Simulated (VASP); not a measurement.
# Rb (Im-3m) in VASP: a series of runs, part 2 of 2

VASP 6.6.1.

## 5. Relaxation of cell and atoms, PBE, target pressure 1 GPa, at which the enthalpy is minimised

INCAR

```
SYSTEM = Rb
PREC = Accurate
ENCUT = 600
EDIFF = 1E-6
ISMEAR = -1
SIGMA = 0.08
LREAL = .FALSE.
LASPH = .TRUE.
NELM = 100
ALGO = Normal
ISIF = 3
LWAVE = .FALSE.
LCHARG = .FALSE.
GGA = PE
IBRION = 2
NSW = 32
EDIFFG = -0.005
PSTRESS = 10.0
```

KPOINTS

```
Automatic mesh
0
G
  10 10 10
  0 0 0
```

POSCAR

```
Rb
1.0
   -2.6260186644      2.6260186644      2.6260186644
    2.6260186644     -2.6260186644      2.6260186644
    2.6260186644      2.6260186644     -2.6260186644
Rb
1
Direct
    0.0000000000      0.0000000000      0.0000000000
```

Potentials or basis: VASP PAW PBE potentials, release 64 (Rb_sv).

Started as:

```console
$ cat potpaw_PBE.64/Rb_sv/POTCAR > POTCAR
$ mpirun -np 1 vasp_std > vasp.out
```

OUTCAR:

```text
SYSTEM = Rb
   PREC = Accurate
   ENCUT = 600
   EDIFF = 1E-6
   ISMEAR = -1
   LREAL = .FALSE.
   LASPH = .TRUE.
   NELM = 100
   ISIF = 3
   GGA = PE
   IBRION = 2
   NSW = 32
   EDIFFG = -0.005
   PSTRESS = 10.0

 ion  position               nearest neighbor table
   1  0.000  0.000  0.000-

  LATTYP: Found a body centered cubic cell.
 ALAT       =     5.2520373288

  Lattice vectors:

 A1 = (  -2.6260186644,   2.6260186644,   2.6260186644)
 A2 = (   2.6260186644,  -2.6260186644,   2.6260186644)
 A3 = (   2.6260186644,   2.6260186644,  -2.6260186644)

Analysis of symmetry for initial positions (statically):
=====================================================================
 Subroutine PRICEL returns:
 Original cell was already a primitive cell.

 Routine SETGRP: Setting up the symmetry group for a
 body centered cubic supercell.

 Subroutine GETGRP returns: Found 48 space group operations
 (whereof 48 operations were pure point group operations)
 out of a pool of 48 trial point group operations.

The static configuration has the point symmetry O_h .

[... 203 lines left out ...]
  energy without entropy =       -0.87428680  energy(sigma->0) =       -0.88496178

 E-fermi :   0.6007     XC(G=0):  -6.0508

 val. band max:        0.5147777687   @ k =  -0.3000   0.3000   0.3000
 cond. band min:       0.6130146362   @ k =   0.3000   0.2000   0.0000
 fundamental gap:      0.0982368674
 Fermi energy:         0.6007498055

 k-point     1 :       0.0000    0.0000    0.0000
  band No.  band energies     occupation
      1     -28.2218      2.00000
      2     -12.2278      2.00000
      3     -12.2278      2.00000
      4     -12.2278      2.00000
      5      -1.6942      2.00000
      6       4.4718      0.00000
      7       4.4718      0.00000
      8       4.4718      0.00000
[... 243 lines left out ...]
 k-point    24 :      -0.3000    0.3000    0.1000
  band No.  band energies     occupation
      1     -28.2127      2.00000
      2     -12.3622      2.00000
      3     -12.2782      2.00000
      4     -12.2436      2.00000
      5      -0.3652      1.99999
      6       2.7898      0.00000
      7       3.6031      0.00000
      8       4.6451      0.00000

 [... further k-points ...]
[... 5 lines left out ...]
  --------------------------------------------------------------------------------------
  -------------------------------------------------------------------------------------
  Total        0.4481259      0.4481259      0.4481259      0.0000000     -0.0000000     -0.0000000
  in kB        9.9200778      9.9200778      9.9200778      0.0000000     -0.0000000     -0.0000000
  external PRESSURE =      -0.0799222 kB  Pullay stress =      10.0000000 kB

 VOLUME and BASIS-vectors are now :
 -----------------------------------------------------------------------------
  energy-cutoff  :      600.00
  volume of cell :       72.38
      direct lattice vectors                 reciprocal lattice vectors
    -2.625297536  2.625297536  2.625297536     0.000000000  0.190454603  0.190454603
     2.625297536 -2.625297536  2.625297536     0.190454603  0.000000000  0.190454603
     2.625297536  2.625297536 -2.625297536     0.190454603  0.190454603  0.000000000

 POSITION                                       TOTAL-FORCE (eV/Angst)
 -----------------------------------------------------------------------------------
     -0.00000      0.00000      0.00000         0.000000      0.000000     -0.000000
 -----------------------------------------------------------------------------------
    total drift:                               -0.000000      0.000000      0.000000

  FREE ENERGIE OF THE ION-ELECTRON SYSTEM (eV)
  ---------------------------------------------------
  free  energy   TOTEN  =        -0.8956367549 eV

  energy  without entropy=       -0.8742868007  energy(sigma->0) =       -0.88496178

  enthalpy is  TOTEN    =        -0.4439004429 eV   P V=        0.4517363119

 reached required accuracy - stopping structural energy minimisation
```

OSZICAR:

```text
N       E                     dE             d eps       ncg     rms          rms(c)
DAV:   1     0.452636575726E+02    0.45264E+02   -0.38192E+03   752   0.949E+02
DAV:   2     0.150874502909E+01   -0.43755E+02   -0.43415E+02   840   0.147E+02
DAV:   3    -0.840787133763E+00   -0.23495E+01   -0.23442E+01  1032   0.389E+01
DAV:   4    -0.895536353517E+00   -0.54749E-01   -0.54647E-01  1200   0.506E+00
DAV:   5    -0.896129308431E+00   -0.59295E-03   -0.59293E-03  1168   0.372E-01    0.167E+00
DAV:   6    -0.895461763493E+00    0.66754E-03   -0.28697E-03  1152   0.354E-01    0.103E+00
DAV:   7    -0.895925141944E+00   -0.46338E-03   -0.50932E-03  1040   0.487E-01    0.680E-02
DAV:   8    -0.895996866355E+00   -0.71724E-04   -0.23337E-04  1040   0.147E-01    0.133E-02
DAV:   9    -0.896005488063E+00   -0.86217E-05   -0.91038E-06  1184   0.252E-02    0.467E-03
DAV:  10    -0.896005637488E+00   -0.14943E-06   -0.31862E-06  1048   0.125E-02
   1 F= -.44389697E+00 E0= -.43322401E+00  d E =-.443897E+00
       N       E                     dE             d eps       ncg     rms          rms(c)
DAV:   1    -0.895674465125E+00    0.33102E-03   -0.89299E-04   832   0.225E-01    0.282E-02
DAV:   2    -0.895645069491E+00    0.29396E-04   -0.64988E-05   856   0.667E-02    0.137E-02
DAV:   3    -0.895636224075E+00    0.88454E-05   -0.46902E-05  1144   0.432E-02    0.293E-03
DAV:   4    -0.895636754860E+00   -0.53078E-06   -0.77768E-07   648   0.865E-03
   2 F= -.44390044E+00 E0= -.43322547E+00  d E =-.347436E-05
```

Run time: 12 s. Hardware: 1 thread of Intel Xeon 6975P-C (Granite Rapids), shared host; peak memory 0.22 GiB.

What came out:

| Quantity | Value |
| --- | --- |
| Free energy | -0.8956 eV |
| Relaxed volume | 72.38 Å³/atom |
| Relaxed cell | a = 4.547 Å, b = 4.547 Å, c = 4.547 Å, α = 109.47°, β = 109.47°, γ = 109.47° |
| Space group after relaxing (to 0.1 Å) | Im-3m (No. 229) |
| Energy change on relaxing (the run minimises the enthalpy) | +0.4 meV/atom |
| Ionic steps | 2 |
| Pressure after relaxing | 1.0 GPa |
| Band gap on the k mesh | zero (an odd number of electrons rules out a gap without spin polarisation) |

Step by step:
```
step  energy change (eV)  largest force (eV/Å)  pressure (GPa)  volume (Å³)
   1              0.0000                0.0000            0.99        72.44
   2              0.0004                0.0000            0.99        72.38
```

Final structure:
```yaml
crystal:
  lattice:
    - [-2.62530, 2.62530, 2.62530]
    - [2.62530, -2.62530, 2.62530]
    - [2.62530, 2.62530, -2.62530]
  atoms:
    - { symbol: Rb, position: [0.00000, 0.00000, 0.00000] }
```

Caveat: the cell is relaxed towards a set pressure, so the run minimises the enthalpy, not the energy.

The gap in the log of VASP goes by the Fermi energy; the results here count the filled bands.